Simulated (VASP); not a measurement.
# Rh in VASP: further runs, part 2 of 2

VASP 6.6.1.

## Step 4: Single point, PBE0

This run uses another cell than the first one, of 13.40 Å³/atom.

File POSCAR:

```
Rh
1.0
    0.0000000000      1.8851123679      1.8851123679
    1.8851123679      0.0000000000      1.8851123679
    1.8851123679      1.8851123679      0.0000000000
Rh
1
Direct
    0.0000000000      0.0000000000      0.0000000000
```

File INCAR.step1:

```
SYSTEM = Rh
  PREC = Accurate
  ENCUT = 520
  EDIFF = 1E-5
  ISMEAR = -1
  SIGMA = 0.05
  LREAL = .False.
  LASPH = .True.
  NELM = 60
  ALGO = Normal
  ISIF = 2
  LWAVE = .True.
  LCHARG = .False.
  NBANDS = 14
  GGA = PE
```

File INCAR.step2:

```
SYSTEM = Rh
  PREC = Accurate
  ENCUT = 520
  EDIFF = 1E-6
  ISMEAR = -1
  SIGMA = 0.05
  LREAL = .False.
  LASPH = .True.
  NELM = 60
  ALGO = Normal
  ISIF = 2
  LWAVE = .False.
  LCHARG = .False.
  GGA = PE
  LHFCALC = .True.
  AEXX = 0.25
  PRECFOCK = Normal
  NBANDS = 14
  ISTART = 1
```

File KPOINTS:

```
Automatic mesh
0
Gamma
  8 8 8
  0 0 0
```

Potentials or basis: VASP PAW PBE potentials, release 64 (Rh_pv).

Run with:

```
$ cat potpaw_PBE.64/Rh_pv/POTCAR > POTCAR
$ cp INCAR.step1 INCAR
$ mpirun -np 1 vasp_std > vasp.out
$ cp INCAR.step2 INCAR
$ mpirun -np 1 vasp_std > vasp.out
```

OUTCAR:

```text
SYSTEM = Rh
   PREC = Accurate
   ENCUT = 520
   EDIFF = 1E-6
   ISMEAR = -1
   LREAL = .False.
   LASPH = .True.
   NELM = 60
   ISIF = 2
   GGA = PE
   LHFCALC = .True.
   AEXX = 0.25
   PRECFOCK = Normal
   ISTART = 1

 ion  position               nearest neighbor table
   1  0.000  0.000  0.000-

  LATTYP: Found a face centered cubic cell.
 ALAT       =     3.7702247358

  Lattice vectors:

 A1 = (   0.0000000000,   1.8851123679,   1.8851123679)
 A2 = (   1.8851123679,   0.0000000000,   1.8851123679)
 A3 = (   1.8851123679,   1.8851123679,   0.0000000000)

Analysis of symmetry for initial positions (statically):
=====================================================================
 Subroutine PRICEL returns:
 Original cell was already a primitive cell.

 Routine SETGRP: Setting up the symmetry group for a
 face centered cubic supercell.

 Subroutine GETGRP returns: Found 48 space group operations
 (whereof 48 operations were pure point group operations)
 out of a pool of 48 trial point group operations.

The static configuration has the point symmetry O_h .

Analysis of symmetry for dynamics (positions and initial velocities):
=====================================================================
 Subroutine PRICEL returns:
 Original cell was already a primitive cell.

 Routine SETGRP: Setting up the symmetry group for a
 face centered cubic supercell.

 Subroutine GETGRP returns: Found 48 space group operations
 (whereof 48 operations were pure point group operations)
 out of a pool of 48 trial point group operations.

The dynamic configuration has the point symmetry O_h .

 Subroutine INISYM returns: Found 48 space group operations
 (whereof 48 operations are pure point group operations),
 and found     1 'primitive' translations

----------------------------------------------------------------------------------------

                                     Primitive cell

  volume of cell :      13.3981

  direct lattice vectors                    reciprocal lattice vectors
[... 117 lines left out ...]
   AEXX    =    0.2500 exact exchange contribution
   HFSCREEN=    0.0000 screening length (either q_TF or 0.3 A-1)
   HFSCREENC=   0.0000 screening length for correlation (either q_TF or 0.3 A-1)
   ENCUTFOCK=  -1.0 apply spherical cutoff to Coloumb kernel
   IVDW    =     0    specifies the selected vdW correction
   LEPSILON=     F    determine dielectric tensor
   LRPA    =     F    only Hartree local field effects (RPA)
 non-spin polarized calculation
  energy-cutoff  :      520.00
  volume of cell :       13.40
 maximum number of plane-waves:       371
  NGX = 16; NGY = 16; NGZ = 16

 number of electron      15.0000005 magnetization

 Free energy of the ion-electron system (eV)
  ---------------------------------------------------
  ext. energy  EPLUGINS =         0.00000000
  ---------------------------------------------------
  free energy    TOTEN  =        -9.25719516 eV

  energy without entropy =       -9.25492997  energy(sigma->0) =       -9.25606256

 E-fermi :  12.0291     XC(G=0): -11.1004

 val. band max:       11.6727340205   @ k =   0.5000   0.5000   0.0000
 cond. band min:      12.0420872754   @ k =   0.3750   0.0000   0.0000
 fundamental gap:      0.3693532549
 Fermi energy:        12.0290773357

 k-point     1 :       0.0000    0.0000    0.0000
  band No.  band energies     occupation
      1     -37.9015      2.00000
      2     -37.9015      2.00000
      3     -37.9015      2.00000
      4       2.6013      2.00000
      5       7.7840      2.00000
      6       7.7840      2.00000
      7       7.7840      2.00000
      8       9.8133      2.00000
      9       9.8133      2.00000
     10      29.5218      0.00000
     11      35.4266      0.00000
     12      35.4266      0.00000
     13      35.4266      0.00000
     14      38.0158      0.00000
[... 377 lines left out ...]
      1     -38.7187      2.00000
      2     -38.2853      2.00000
      3     -38.1198      2.00000
      4       5.6568      2.00000
      5       6.3363      2.00000
      6       8.4411      2.00000
      7       8.8431      2.00000
      8      12.8003      0.00000
      9      18.6864      0.00000
     10      22.2853      0.00000
     11      29.9484      0.00000
     12      30.9883      0.00000
     13      35.3213      0.00000
     14      38.0154      0.00000

 [... further k-points ...]
[... 5 lines left out ...]
  --------------------------------------------------------------------------------------
  -------------------------------------------------------------------------------------
  Total        0.3074279      0.3074279      0.3074279      0.0000000     -0.0000000      0.0000000
  in kB       36.7630984     36.7630984     36.7630984      0.0000000     -0.0000000      0.0000000
  external PRESSURE =      36.7630984 kB  Pullay stress =       0.0000000 kB

 VOLUME and BASIS-vectors are now :
 -----------------------------------------------------------------------------
  energy-cutoff  :      520.00
  volume of cell :       13.40
      direct lattice vectors                 reciprocal lattice vectors
     0.000000000  1.885112368  1.885112368    -0.265236178  0.265236178  0.265236178
     1.885112368  0.000000000  1.885112368     0.265236178 -0.265236178  0.265236178
     1.885112368  1.885112368  0.000000000     0.265236178  0.265236178 -0.265236178

 POSITION                                       TOTAL-FORCE (eV/Angst)
 -----------------------------------------------------------------------------------
      0.00000      0.00000      0.00000         0.000000     -0.000000      0.000000
 -----------------------------------------------------------------------------------
    total drift:                               -0.000000     -0.000000     -0.000000

  FREE ENERGIE OF THE ION-ELECTRON SYSTEM (eV)
  ---------------------------------------------------
  free  energy   TOTEN  =        -9.2571951608 eV

  energy  without entropy=       -9.2549299684  energy(sigma->0) =       -9.25606256
```

OUTCAR.step1:

```text
SYSTEM = Rh
   PREC = Accurate
   ENCUT = 520
   EDIFF = 1E-5
   ISMEAR = -1
   LREAL = .False.
[... 625 lines left out ...]
 -----------------------------------------------------------------------------------
      0.00000      0.00000      0.00000         0.000000     -0.000000      0.000000
 -----------------------------------------------------------------------------------
    total drift:                               -0.000000     -0.000000     -0.000000

  FREE ENERGIE OF THE ION-ELECTRON SYSTEM (eV)
  ---------------------------------------------------
  free  energy   TOTEN  =        -7.2050011364 eV

  energy  without entropy=       -7.1898698368  energy(sigma->0) =       -7.19743549
```

It took 85 min on 1 thread of AMD EPYC 7R13 (Zen 3), shared host; peak memory 0.12 GiB.

Results:

```
Free energy            : -9.2572 eV
Pressure               : 3.7 GPa
Band gap on the k mesh : zero (an odd number of electrons rules out a gap without spin polarisation)
```

Caveat: the k points lie up to 0.36 Å⁻¹ apart, too coarse for converged energies and pressures of a metal; the PAW data sets were made with another functional, which shifts forces and pressure a little.

## Step 5: Single point, PBEsol, non-collinear spin, zero start, spin-orbit coupling (cell strained by +1.0% along z)

File INCAR:

```
GGA = PS ; LSORBIT = T
MAGMOM = 0 0 0 ; LORBIT = 11
ISMEAR = 1 ; SIGMA = 0.05
LWAVE = F ; LCHARG = F
ISIF = 2 ; PREC = Accurate
LASPH = T ; LREAL = F
ALGO = Normal ; EDIFF = 1E-6
NELM = 200 ; GGA_COMPAT = F
ENCUT = 550 ; LMAXMIX = 4
NBANDS = 51
```

File KPOINTS:

```
Automatic mesh
0
Gamma
  23 23 23
  0 0 0
```

File POSCAR:

```
Rh
1.0
    0.0000000000      1.8978500000      1.9168285000
    1.8978500000      0.0000000000      1.9168285000
    1.8978500000      1.8978500000      0.0000000000
Rh
1
Direct
    0.0000000000      0.0000000000      0.0000000000
```

Run with:

```
$ cat potpaw_PBE.64/Rh_pv/POTCAR > POTCAR
$ mpirun -np 1 vasp_ncl > vasp.out
```

Run time: 15 min. Hardware: 1 thread of AMD EPYC 9R45 (Zen 5), shared host; peak memory 0.85 GiB.

It converged, with:

| Property | Result |
| --- | --- |
| Free energy | -8.2858 eV |
| Pressure | -6.1 GPa |
| Net moment | 0.00 μB per cell |
| Valence electrons inside the program's atomic spheres | Rh 13.77 |

Stress tensor (GPa, compression positive):
```
-5.31  0.00  0.00
 0.00 -5.31  0.00
 0.00  0.00 -7.76
```

Moments on the atoms (μB; x, y, z):
```
Rh  0.00 0.00 0.00
```

Caveat: the cell differs from its parent crystal (cell strained by +1.0% along z); the cell stands under tension; the PAW data sets were made with another functional, which shifts forces and pressure a little.

## Step 6: Summary

| task | level | spin | cell | k mesh | cutoff (eV) | smearing | dipole correction | grid for exact exchange (PRECFOCK) | share of exact exchange | screening parameter | tolerance level | gap on the mesh (eV) | pressure (GPa) | moment (μB) |
| --- | --- | --- | --- | --- | --- | --- | --- | --- | --- | --- | --- | --- | --- | --- |
| single point | PBE0 | collinear, zero start | a = 2.716 Å, angles 60.0°, 1 atom | 7 × 7 × 7 | 520 | methfessel-paxton 0.15 eV | no | Normal | 0.25 | - | - | none | -13.5 | 0.01 |
| relaxation of cell and atoms | PBE-based screened hybrid with 25 % exact exchange | off | relaxed from a = 2.684 Å, angles 60.0°, 1 atom | 6 × 6 × 6 | 500 | fermi-dirac 0.05 eV | no | Normal | 0.25 | 0.3 1/Å | - | none | 0.0 | - |
| single point | PBE0 | off | a = 2.666 Å, angles 60.0°, 1 atom | 8 × 8 × 8 | 520 | fermi-dirac 0.05 eV | no | Normal | 0.25 | - | - | none | 3.7 | - |
| single point | PBEsol | non-collinear, zero start, SOC | a = 2.697, b = 2.697, c = 2.684 Å, angles 60.2, 60.2, 59.7°, 1 atom | 23 × 23 × 23 | 550 | methfessel-paxton 0.05 eV | - | - | - | - | standard | - | -6.1 | 0.00 |

Alike in all rows: potentials or basis VASP PAW PBE potentials, release 64 (Rh_pv).

Caveats: some runs use coarse meshes; the PAW data sets were made with another functional, which shifts forces and pressure a little; no moment was typed at the start, so none could form (at least some runs); the cell stands under tension (at least some runs).

Absolute energies hang on the potentials; compare differences alone.

The gap in the log of VASP goes by the Fermi energy; the results here count the filled bands.